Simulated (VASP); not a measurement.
# FeSi53 (a cell with a defect) in VASP: further runs

The runs below take FeSi53 (a cell with a defect) through single point, with PBE.

Everything below comes from runs of VASP 6.6.1. Logs are shortened: lines on timing, memory, paths and dates and some standing lists are left out, and cuts for length are marked.

**1. The cell of the first run**

The cell holds a defect, 54 atoms: a = 11.513 Å, b = 11.513 Å, c = 11.513 Å, α = 60.00°, β = 60.00°, γ = 60.00°.

**2. Single point, PBE, collinear spin, zero start**

INCAR

```
PREC = Accurate ; ENCUT = 520
EDIFF = 1E-6 ; ISMEAR = 0
SIGMA = 0.05 ; LREAL = Auto
LASPH = True ; NELM = 150
ALGO = Normal ; ISIF = 2
LWAVE = False ; LCHARG = False
ISPIN = 2 ; MAGMOM = 0 0 0 0 0 0 0 0 0 0 0 0 0 0 0 0 0 0 0 0 0 0 0 0 0 0 0 0 0 0 0 0 0 0 0 0 0 0 0 0 0 0 0 0 0 0 0 0 0 0 0 0 0 0
LORBIT = 11 ; LMAXMIX = 4
GGA = PE ; NBANDS = 147
```

KPOINTS

```
Automatic mesh
0
Gamma
  1 1 1
```

POSCAR

```
FeSi53
1.0
    0.0000000000      8.1406800000      8.1406800000
    8.1406800000      0.0000000000      8.1406800000
    8.1406800000      8.1406800000      0.0000000000
Fe Si
1 53
Direct
    0.2502953424      0.2499541772      0.2499213238
    0.2512574882      0.2508513223      0.5809475719
    0.2512205397      0.2508847356      0.9170060301
    0.2512462499      0.5809933159      0.2508172469
    0.2502654780      0.5832684591      0.5832371191
    0.2512405286      0.5810101670      0.9169460552
    0.2512246743      0.9170300439      0.2508465304
    0.2512327787      0.9169876711      0.5809598053
    0.2504806114      0.9165577911      0.9165013978
    0.5813559595      0.2508844632      0.2508555776
    0.5836362270      0.2499267690      0.5832588432
    0.5813192913      0.2508957948      0.9170067559
    0.5836340482      0.5832810567      0.2498918128
    0.5836441489      0.5832772444      0.5832169325
    0.5836390843      0.5832694317      0.9165587200
    0.5813184083      0.9170512216      0.2508339122
    0.5836454802      0.9165956566      0.5832194238
    0.5836301639      0.9166130791      0.9165746405
    0.9173643723      0.2508808642      0.2508423189
    0.9174051146      0.2508611422      0.5809359132
    0.9169098683      0.2501012985      0.9164922158
    0.9174106350      0.5809824250      0.2508120735
    0.9169751012      0.5832574264      0.5832086090
    0.9169560452      0.5832676061      0.9165682105
    0.9169118994      0.9165526569      0.2500427179
    0.9169537800      0.9166039983      0.5832294362
    0.9168967041      0.9165584291      0.9165147570
    0.1705042126      0.1701820431      0.1701572984
    0.1705582643      0.1701182151      0.4892398193
    0.1670966480      0.1667405668      0.8331045189
    0.1705610822      0.4892813557      0.1700933543
    0.1666876393      0.5001979150      0.5001653199
    0.1666688950      0.5002285206      0.8329512136
    0.1670959552      0.8331663020      0.1666822964
    0.1666632494      0.8329810410      0.5001863528
    0.1670838277      0.8331529742      0.8331151312
    0.4896161908      0.1701928013      0.1701573892
    0.5006017394      0.1663123217      0.5001980556
    0.5005658365      0.1663320838      0.8329772667
    0.5005922799      0.5002259900      0.1662763106
    0.5002806892      0.4999405416      0.4999041700
    0.5005832913      0.5002403252      0.8329214545
    0.5005654911      0.8330020691      0.1662900999
    0.5005792761      0.8329829425      0.5001771955
    0.5005772606      0.8331855010      0.8331344947
    0.8335089478      0.1667363563      0.1666769108
    0.8333466180      0.1663198636      0.5001876386
    0.8334777849      0.1667484393      0.8330873575
    0.8333497238      0.5002248084      0.1662832021
    0.8333579296      0.5002089344      0.5001562528
    0.8335486423      0.5001959675      0.8331263829
    0.8334823502      0.8331352392      0.1667011303
    0.8335548943      0.8331780115      0.5001371947
    0.8335444825      0.8331821260      0.8331451743
```

Potentials or basis: VASP PAW PBE potentials, release 64 (Fe, Si).

Run with:

```bash
cat potpaw_PBE.64/Fe/POTCAR potpaw_PBE.64/Si/POTCAR > POTCAR
mpirun -np 1 vasp_gam > vasp.out
```

OUTCAR:

```text
PREC = Accurate
   ENCUT = 520
   EDIFF = 1E-6
   ISMEAR = 0
   LREAL = Auto
   LASPH = True
   NELM = 150
   ISIF = 2
   ISPIN = 2
   LORBIT = 11
   GGA = PE

 ion  position               nearest neighbor table
   1  0.250  0.250  0.250-  29 2.25  37 2.25  31 2.25  28 2.25
   2  0.251  0.251  0.581-  38 2.34  32 2.34  30 2.37  29 2.38
   3  0.251  0.251  0.917-  33 2.34  39 2.34  30 2.37  28 2.38
   4  0.251  0.581  0.251-  40 2.34  32 2.34  34 2.37  31 2.38
   5  0.250  0.583  0.583-  35 2.35  33 2.35  32 2.35  41 2.35
   6  0.251  0.581  0.917-  42 2.34  33 2.34  36 2.37  31 2.38
[... 46 lines left out ...]
  53  0.834  0.833  0.500-  17 2.35  26 2.35  23 2.35  25 2.35
  54  0.834  0.833  0.833-  18 2.35  24 2.35  26 2.35  27 2.35

  LATTYP: Found a face centered cubic cell.
 ALAT       =    16.2813600000

  Lattice vectors:

 A1 = (   0.0000000000,   8.1406800000,   8.1406800000)
 A2 = (   8.1406800000,   0.0000000000,   8.1406800000)
 A3 = (   8.1406800000,   8.1406800000,   0.0000000000)

Analysis of symmetry for initial positions (statically):
=====================================================================
 Subroutine PRICEL returns:
 Original cell was already a primitive cell.

 Routine SETGRP: Setting up the symmetry group for a
 face centered cubic supercell.

 Subroutine GETGRP returns: Found  1 space group operations
 (whereof  1 operations were pure point group operations)
 out of a pool of 48 trial point group operations.

The static configuration has the point symmetry C_1 .

Analysis of symmetry for dynamics (positions and initial velocities):
=====================================================================
 Subroutine PRICEL returns:
 Original cell was already a primitive cell.

 Routine SETGRP: Setting up the symmetry group for a
 face centered cubic supercell.

 Subroutine GETGRP returns: Found  1 space group operations
 (whereof  1 operations were pure point group operations)
 out of a pool of 48 trial point group operations.

The dynamic configuration has the point symmetry C_1 .

Analysis of structural, dynamic, and magnetic symmetry:
=====================================================================
 Subroutine PRICEL returns:
 Original cell was already a primitive cell.

 Routine SETGRP: Setting up the symmetry group for a
 face centered cubic supercell.

 Subroutine GETGRP returns: Found  1 space group operations
 (whereof  1 operations were pure point group operations)
 out of a pool of 48 trial point group operations.

The overall configuration has the point symmetry C_1 .

 Subroutine INISYM returns: Found  1 space group operations
 (whereof  1 operations are pure point group operations),
 and found     1 'primitive' translations

----------------------------------------------------------------------------------------

                                     Primitive cell

  volume of cell :    1078.9766

  direct lattice vectors                    reciprocal lattice vectors
     0.000000000  8.140680000  8.140680000    -0.061419931  0.061419931  0.061419931
     8.140680000  0.000000000  8.140680000     0.061419931 -0.061419931  0.061419931
     8.140680000  8.140680000  0.000000000     0.061419931  0.061419931 -0.061419931

  length of vectors
    11.512660063 11.512660063 11.512660063     0.106382440  0.106382440  0.106382440

  position of ions in fractional coordinates (direct lattice)
     0.250295342  0.249954177  0.249921324
     0.251257488  0.250851322  0.580947572
     0.251220540  0.250884736  0.917006030
     0.251246250  0.580993316  0.250817247
     0.250265478  0.583268459  0.583237119
     0.251240529  0.581010167  0.916946055
[... 46 lines left out ...]
     0.833554894  0.833178012  0.500137195
     0.833544483  0.833182126  0.833145174

  ion indices of the primitive-cell ions
   primitive index   ion index
                 1           1
                 2           2
                 3           3
                 4           4
                 5           5
                 6           6
[... 46 lines left out ...]
                53          53
                54          54

----------------------------------------------------------------------------------------

 KPOINTS: Automatic mesh

Automatic generation of k-mesh.
 Grid dimensions read from file:
 generate k-points for:    1    1    1

 Generating k-lattice:

  Cartesian coordinates                     Fractional coordinates (reciprocal lattice)
    -0.061419931  0.061419931  0.061419931     1.000000000  0.000000000  0.000000000
     0.061419931 -0.061419931  0.061419931     0.000000000  1.000000000  0.000000000
     0.061419931  0.061419931 -0.061419931     0.000000000  0.000000000  1.000000000

  Length of vectors
     0.106382440  0.106382440  0.106382440

  Shift w.r.t. Gamma in fractional coordinates (k-lattice)
     0.000000000  0.000000000  0.000000000

 Subroutine IBZKPT returns following result:
 ===========================================

 Found      1 irreducible k-points:

 Following reciprocal coordinates:
            Coordinates               Weight
  0.000000  0.000000  0.000000      1.000000
   k-points           NKPTS =      1   k-points in BZ     NKDIM =      1   number of bands    NBANDS=    147
   number of dos      NEDOS =    301   number of ions     NIONS =     54
   total plane-waves  NPLWV = 729000
   dimension x,y,z NGX =    90 NGY =   90 NGZ =   90
   dimension x,y,z NGXF=   180 NGYF=  180 NGZF=  180
   ions per type =               1  53
   NGX,Y,Z   is equivalent  to a cutoff of  13.00, 13.00, 13.00 a.u.
   NGXF,Y,Z  is equivalent  to a cutoff of  25.99, 25.99, 25.99 a.u.
 SYSTEM =  unknown system
   PREC   = accura    normal or accurate (medium, high low for compatibility)
   ISTART =      0    job   : 0-new  1-cont  2-samecut
   ICHARG =      2    charge: 1-file 2-atom 10-const
   ISPIN  =      2    spin polarized calculation?
   LNONCOLLINEAR =      F non collinear calculations
   LSORBIT =      F    spin-orbit coupling
   LASPH  =      T    aspherical Exc in radial PAW
   ENCUT  =  520.0 eV  38.22 Ry    6.18 a.u.  21.41 21.41 21.41*2*pi/ulx,y,z
   NELM   =    150;   NELMIN=  2; NELMDL= -5     # of ELM steps
   EDIFF  = 0.1E-05   stopping-criterion for ELM
   LREAL  =      T    real-space projection
   EDIFFG = 0.1E-04   stopping-criterion for IOM
   NSW    =      0    number of steps for IOM
   IBRION =     -1    ionic relax: 0-MD 1-quasi-New 2-CG
   NFREE  =      0    steps in history (QN), initial steepest desc. (CG)
   ISIF   =      2    stress and relaxation
   ISYM   =      2    0-nonsym 1-usesym 2-fastsym
   POTIM  = 0.5000    time-step for ionic-motion
   TEBEG  =    0.0;   TEEND  =   0.0 temperature during run
   PSTRESS=    0.0 pullay stress
   NELECT =     220.0000    total number of electrons
   NUPDOWN=      -1.0000    fix difference up-down
   EMIN   =  10.00;   EMAX   =-10.00  energy-range for DOS
   EFERMI =   0.00;   METHOD = LEGACY
   ISMEAR =     0;   SIGMA  =   0.05  broadening in eV -4-tet -1-fermi 0-gaus
   EFERMI_NEDOS =   21; number of points for ismear=-14 and -15
   IALGO  =     38    algorithm
   IMIX   =      4    mixing-type and parameters
     AMIX     =   0.40;   BMIX     =  1.00
     AMIX_MAG =   1.60;   BMIX_MAG =  1.00
  volume/ion in A,a.u.               =      19.98       134.84
  Fermi-wavevector in a.u.,A,eV,Ry     =   0.963559  1.820863 12.632278  0.928446
  Thomas-Fermi vector in A             =   2.093115
   LORBIT       =     11    0 simple, 1 ext, 2 COOP (PROOUT), +10 PAW based schemes
   GGA     = PE    functional components
   LHFCALC =     F    Hartree Fock is set to
   AEXX    =    0.0000 exact exchange contribution
   IVDW    =     0    specifies the selected vdW correction
   LEPSILON=     F    determine dielectric tensor
   LRPA    =     F    only Hartree local field effects (RPA)
 spin polarized calculation
 Gauss-broadening in eV      SIGMA  =   0.05
  energy-cutoff  :      520.00
  volume of cell :     1078.98
 maximum number of plane-waves:     14562
 NGX is ok and might be reduce to    90

 number of electron     220.0000015 magnetization       0.0000000

 number of electron     220.0000011 magnetization      -0.0000000

 Free energy of the ion-electron system (eV)
  ---------------------------------------------------
  ext. energy  EPLUGINS =         0.00000000
  ---------------------------------------------------
  free energy    TOTEN  =      -279.96197018 eV

  energy without entropy =     -279.96197018  energy(sigma->0) =     -279.96197018

 E-fermi :   5.9110     XC(G=0):  -9.3753

 val. band max:        5.6322309428   @ k =   0.0000   0.0000   0.0000
 cond. band min:       6.6187899159   @ k =   0.0000   0.0000   0.0000
 fundamental gap:      0.9865589730
 Fermi energy:         5.9109718226

 spin component 1

 k-point     1 :       0.0000    0.0000    0.0000
  band No.  band energies     occupation
      1      -6.0953      1.00000
      2      -4.7806      1.00000
      3      -4.7629      1.00000
      4      -4.7628      1.00000
      5      -4.7628      1.00000
      6      -4.7218      1.00000
[... 114 lines left out ...]
    121       7.3874      0.00000
    122       7.3875      0.00000
 Fermi energy:         5.9109718226

 spin component 2

 k-point     1 :       0.0000    0.0000    0.0000
  band No.  band energies     occupation
      1      -6.0953      1.00000
      2      -4.7806      1.00000
      3      -4.7629      1.00000
      4      -4.7628      1.00000
      5      -4.7628      1.00000
      6      -4.7218      1.00000
[... 114 lines left out ...]
    121       7.3874      0.00000
    122       7.3875      0.00000
 [bands above 122 left out]

------------------------ aborting loop because EDIFF is reached ----------------------------------------

  FORCE on cell =-STRESS in cart. coord.  units (eV):
  Direction    XX          YY          ZZ          XY          YZ          ZX
  --------------------------------------------------------------------------------------
  -------------------------------------------------------------------------------------
  Total       20.9321367     20.9335550     20.9332946     -0.0041627     -0.0009189     -0.0041944
  in kB       31.0822249     31.0843309     31.0839443     -0.0061812     -0.0013645     -0.0062283
  external PRESSURE =      31.0835000 kB  Pullay stress =       0.0000000 kB

 VOLUME and BASIS-vectors are now :
 -----------------------------------------------------------------------------
  energy-cutoff  :      520.00
  volume of cell :     1078.98
      direct lattice vectors                 reciprocal lattice vectors
     0.000000000  8.140680000  8.140680000    -0.061419931  0.061419931  0.061419931
     8.140680000  0.000000000  8.140680000     0.061419931 -0.061419931  0.061419931
     8.140680000  8.140680000  0.000000000     0.061419931  0.061419931 -0.061419931

 POSITION                                       TOTAL-FORCE (eV/Angst)
 -----------------------------------------------------------------------------------
      4.06933      4.07210      4.07237        -0.001782      0.000631      0.001282
      6.77141      6.77472      4.08751        -0.004144     -0.003620      0.000204
      9.50742      9.51016      4.08748         0.003029      0.004556     -0.000771
      6.77150      4.08714      6.77500        -0.003562      0.000169     -0.002011
      9.49615      6.78528      6.78553         0.000266     -0.000692     -0.000864
     12.19438      9.50983      6.77509         0.000441      0.005418     -0.003793
[... 46 lines left out ...]
     10.85409     10.85716     13.56834        -0.000295     -0.000149      0.000404
     13.56504     13.56799     13.56829         0.001050      0.000344      0.000332
 -----------------------------------------------------------------------------------
    total drift:                                0.030081     -0.033430     -0.041547

  FREE ENERGIE OF THE ION-ELECTRON SYSTEM (eV)
  ---------------------------------------------------
  free  energy   TOTEN  =      -279.9619701789 eV

  energy  without entropy=     -279.9619701789  energy(sigma->0) =     -279.96197018

 total charge

# of ion       s       p       d       tot
------------------------------------------
    1        0.486   0.368   6.585   7.438
    2        0.731   0.964   0.000   1.695
    3        0.731   0.964   0.000   1.695
    4        0.731   0.964   0.000   1.695
    5        0.720   0.983   0.000   1.703
    6        0.731   0.964   0.000   1.695
[... 46 lines left out ...]
   53        0.718   0.988   0.000   1.706
   54        0.718   0.988   0.000   1.706
--------------------------------------------------
tot         38.939  52.011   6.585  97.536

 magnetization (x)

# of ion       s       p       d       tot
------------------------------------------
    1       -0.000   0.000  -0.000  -0.000
    2        0.000   0.000   0.000   0.000
    3       -0.000  -0.000   0.000  -0.000
    4        0.000   0.000   0.000   0.000
    5        0.000  -0.000   0.000  -0.000
    6       -0.000  -0.000   0.000  -0.000
[... 46 lines left out ...]
   53        0.000   0.000   0.000   0.000
   54        0.000   0.000   0.000   0.000
--------------------------------------------------
tot          0.000   0.000  -0.000  -0.000
```

It took 12 min on 1 thread of Intel Xeon 6975P-C (Granite Rapids), shared host; peak memory 1.7 GiB.

Results:

| Quantity | Value |
| --- | --- |
| Free energy | -279.9620 eV |
| Pressure | 3.1 GPa |
| Largest force | 0.026 eV/Å |
| Band gap on the k mesh | 0.99 eV |
| Net moment | 0.00 μB per cell |
| Valence electrons inside the program's atomic spheres | Fe 7.44; Si 1.70, 1.71, 1.68, 1.69 (each value once) |

Forces on the atoms (eV/Å):
```
Fe  -0.002  0.001  0.001
Si  -0.004 -0.004  0.000
Si   0.003  0.005 -0.001
Si  -0.004  0.000 -0.002
Si   0.000 -0.001 -0.001
Si   0.000  0.005 -0.004
Si   0.004 -0.001  0.005
Si   0.000 -0.003  0.005
Si   0.001 -0.002 -0.002
Si  -0.003 -0.003 -0.003
Si   0.001 -0.001 -0.001
Si   0.002  0.002 -0.003
Si   0.001 -0.001  0.000
Si   0.000 -0.001 -0.001
Si   0.001 -0.001  0.000
Si   0.002 -0.002  0.003
Si   0.001  0.000 -0.001
Si  -0.001 -0.001 -0.001
Si  -0.002  0.005  0.005
Si  -0.005  0.001  0.005
Si   0.000  0.000 -0.002
Si  -0.005  0.004  0.002
Si   0.002 -0.001 -0.001
Si   0.000 -0.002 -0.001
Si   0.000 -0.001  0.000
Si   0.001 -0.001 -0.002
Si   0.001  0.000  0.000
Si  -0.015 -0.015 -0.014
Si   0.016  0.013 -0.015
Si   0.000  0.000 -0.003
Si   0.014 -0.016  0.013
Si   0.000  0.000  0.000
Si   0.000  0.001  0.000
Si  -0.001 -0.002 -0.001
Si   0.000  0.001  0.001
Si   0.003 -0.001  0.000
Si  -0.016  0.013  0.014
Si   0.000  0.000  0.000
Si   0.000  0.000  0.000
Si   0.000  0.000  0.001
Si   0.000  0.000  0.000
Si   0.001  0.001  0.000
Si  -0.001  0.001  0.000
Si   0.000  0.001  0.000
Si   0.001 -0.001 -0.001
Si  -0.002  0.000  0.000
Si   0.000  0.000  0.001
Si   0.001  0.004  0.000
Si   0.000  0.000 -0.001
Si   0.000  0.001  0.000
Si   0.000  0.001 -0.001
Si   0.001  0.000  0.004
Si   0.000  0.000  0.000
Si   0.001  0.000  0.000
```

Levels at points of the mesh, in eV from the valence-band top:
Spin up:
```
           k point  band 106  band 107  band 108  band 109  band 110  band 111  band 112  band 113  band 114  band 115
(0.00, 0.00, 0.00)     -0.30     -0.30      0.00      0.00      0.00      0.99      0.99      0.99      0.99      1.01
```
Spin down:
| k point | band 107 | band 108 | band 109 | band 110 | band 111 | band 112 | band 113 | band 114 |
| --- | --- | --- | --- | --- | --- | --- | --- | --- |
| (0.00, 0.00, 0.00) | -0.30 | 0.00 | 0.00 | 0.00 | 0.99 | 0.99 | 0.99 | 0.99 |

Caveat: the k points lie up to 0.67 Å⁻¹ apart; no moment was typed at the start, so none could form.

(Part 1 of 2 ends here.)
